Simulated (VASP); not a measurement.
The system is SrTiO3.

```
Sr Ti O
1.0
     3.91270    0.00000    0.00000
     0.00000    3.91270    0.00000
     0.00000    0.00000    3.91270
Sr Ti O
1 1 3
Direct
  0.00000 0.00000 0.00000
  0.50000 0.50000 0.50000
  0.50000 0.00000 0.50000
  0.50000 0.50000 0.00000
  0.00000 0.50000 0.50000
```

Base run:

```yaml
Program: VASP 6.6.1
Functional: PBE
Potentials_or_basis: VASP PAW PBE potentials, release 64 (Sr_sv, Ti_sv, O)
Cutoff: 600 eV
k_mesh: 4 × 4 × 4
Occupations: methfessel-paxton, width 0.272114 eV
Spin: no spin polarisation
```

Its results: band gap on the k mesh 1.83 eV (least direct gap 2.19 eV); pressure 3.7 GPa.

**Question.** The run is repeated on the same cell with these changes: functional from PBE to PBEsol; occupations from methfessel-paxton, width 0.272114 eV to gaussian, width 0.1 eV. What comes out?

**Answer.** Band gap on the k mesh 1.77 eV (least direct gap 2.14 eV); pressure -2.4 GPa.

Caveats: the cell stands under pressure (at least some runs); the PAW data sets were made with another functional, which shifts forces and pressure a little (at least some runs).

A k mesh can miss the band edges.

Wall-clock times with 5 atoms in the input: PBEsol single point, 18 s; PBE single point, 26 s. They ran on one MPI rank of Intel Xeon (Emerald Rapids). Launch command: `mpirun -np 1 vasp_std > vasp.out`. The times give a sense of scale, and aren't a controlled comparison. The hosts were shared with other jobs.
